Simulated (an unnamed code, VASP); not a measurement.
**Two plane-wave programs on Cr**

```
Cr
1.0
     4.09540    0.00000    0.00000
    -2.04770    3.54672    0.00000
     0.00000    0.00000    2.19990
Cr
3
Direct
  0.00000 0.00000 0.00000
  0.33333 0.66667 0.50000
  0.66667 0.33333 0.50000
```

Alike in both runs: task single point; functional LDA; k mesh 10 × 10 × 16; occupations fermi-dirac, width 0.1 eV; no spin polarisation.

|  | VASP | unnamed code |
| --- | --- | --- |
| version | VASP 6.6.1 | unnamed code |
| potentials or method | VASP PAW LDA potentials, release 64 (Cr_pv), cutoff 520 eV | plane waves (420 eV) with PAW, scalar-relativistic |
| valence electrons in the cell | 36 | 42 |

|  | VASP | unnamed code | unnamed code less VASP |
| --- | --- | --- | --- |
| pressure (GPa) | 12.6 | 12.3 | -0.35 |
| traceless stress, the component that is largest in VASP (GPa) | 1.58 | 1.34 | -0.243 |

LDA's correlation is that of Perdew and Zunger in VASP and of Perdew and Wang (1992) in the unnamed code. VASP's potentials hold 36 valence electrons a cell and the unnamed code's 42, so a difference there can come from the potentials and not from the codes.

Time and hardware:

- unnamed code: 3.1 s of wall time on 2 threads of an Arm Neoverse V2.

Each run was timed once on a shared host, so it is rough. A time includes anything else that the run computed. The unnamed code was a development build.
